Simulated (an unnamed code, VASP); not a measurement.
As: VASP beside the unnamed code

```xyz
4
Lattice="1.8648 -5.4318 0.0000 1.8648 5.4318 0.0000 0.0000 0.0000 4.2943" Properties=species:S:1:pos:R:3 pbc="T T T"
As    1.8648    4.2157    4.0541
As    1.8648   -1.2162    2.3874
As    1.8648   -4.2157    0.2402
As    1.8648    1.2162    1.9069
```

Alike in both runs: functional PBEsol; k mesh 12 × 12 × 10; occupations gaussian, width 0.1 eV; no spin polarisation.

The unnamed code relaxed the structure, and its values are those at the end. VASP's run is a single point on that final structure, the one shown.

```csv
,VASP,unnamed code
version,VASP 6.6.1,unnamed code
potentials or method,"VASP PAW PBE potentials, release 64 (As_d)","scalar-relativistic, plane waves, PAW"
plane-wave cutoff (eV),510,420
valence electrons in the cell,60,60
```

|  | VASP | unnamed code | unnamed code less VASP |
| --- | --- | --- | --- |
| gap on the k mesh at the Fermi level (eV) | none | none | - |
| pressure (GPa) | 0.1 | 0.0 | -0.13 |
| rms of the force components (eV/Å) | 0.005 | 0.002 | -0.0028 |

VASP's potentials were made for PBE, not for PBEsol. A gap of «none» marks a metal or a gap that the smearing closes.

Time and hardware:

|  | VASP | unnamed code |
| --- | --- | --- |
| wall time | not given | 123 s |
| run on | 1 core | 1 thread |
| processor | Intel Xeon Platinum 8488C (Sapphire Rapids) | Arm Neoverse V2 |
| launch command | `mpirun -np 1 vasp_std > vasp.out` | `dft run input.yaml --threads 1 --pin off --max-ram 2560MiB --backend cpu --events-out ev --progress --plain --runs-dir out` |

Each time is that of a single run on a host shared with other jobs, which can slow it. The unnamed code's time covers its whole relaxation, of 4 steps. The unnamed code was a development build. These times show the scale of the cost.
